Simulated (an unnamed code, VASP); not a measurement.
**Nb3C5: VASP beside the unnamed code**

```xyz
8
Lattice="3.0707 0.0000 0.0000 0.0000 3.0707 0.0000 0.0000 0.0000 9.6740" Properties=species:S:1:pos:R:3 pbc="T T T"
Nb    1.5353    1.5353    2.1320
Nb    1.5353    1.5353    7.5421
Nb    3.0707    3.0707    4.8370
C     0.0000    0.0000    1.3445
C     1.5353    1.5353    5.5461
C     1.5353    1.5353    4.1279
C     0.0000    0.0000    8.3295
C     0.0000    0.0000    0.0000
```

Alike in both runs: task single point; functional PBE; k mesh 8 × 8 × 2; occupations gaussian, width 0.2 eV; no spin polarisation.

```csv
,VASP,unnamed code
version,VASP 6.6.1,unnamed code
potentials or method,"VASP PAW PBE potentials, release 64 (Nb_sv, C_h)","scalar-relativistic, plane waves, PAW"
plane-wave cutoff (eV),1300,420
valence electrons in the cell,59,59
```

|  | VASP | unnamed code | unnamed code less VASP |
| --- | --- | --- | --- |
| gap on the k mesh at the Fermi level (eV) | none | none | - |
| pressure (GPa) | -0.4 | 0.0 | +0.40 |
| traceless stress, the component that is largest in VASP (GPa) | -1.06 | -0.95 | +0.102 |
| rms of the force components (eV/Å) | 0.065 | 0.061 | -0.0046 |

Atom by atom the forces differ by 0.009 eV/Å (rms over components). A gap of «none» marks a metal or a gap that the smearing closes.

Cost of the runs:

|  | VASP | unnamed code |
| --- | --- | --- |
| wall time | not given | 6.4 s |
| run on | 1 core | 1 thread |
| processor | AMD EPYC 9R14 (Zen 4) | Arm Neoverse V2 |
| launch command | `mpirun -np 1 vasp_std > vasp.out` | `dft run input.yaml --threads 1 --pin off --max-ram 2560MiB --backend cpu --events-out ev --progress --plain --runs-dir out` |

Each time is that of a single run on a host shared with other jobs, which can slow it. A time includes anything else that the run computed. The unnamed code was a development build.
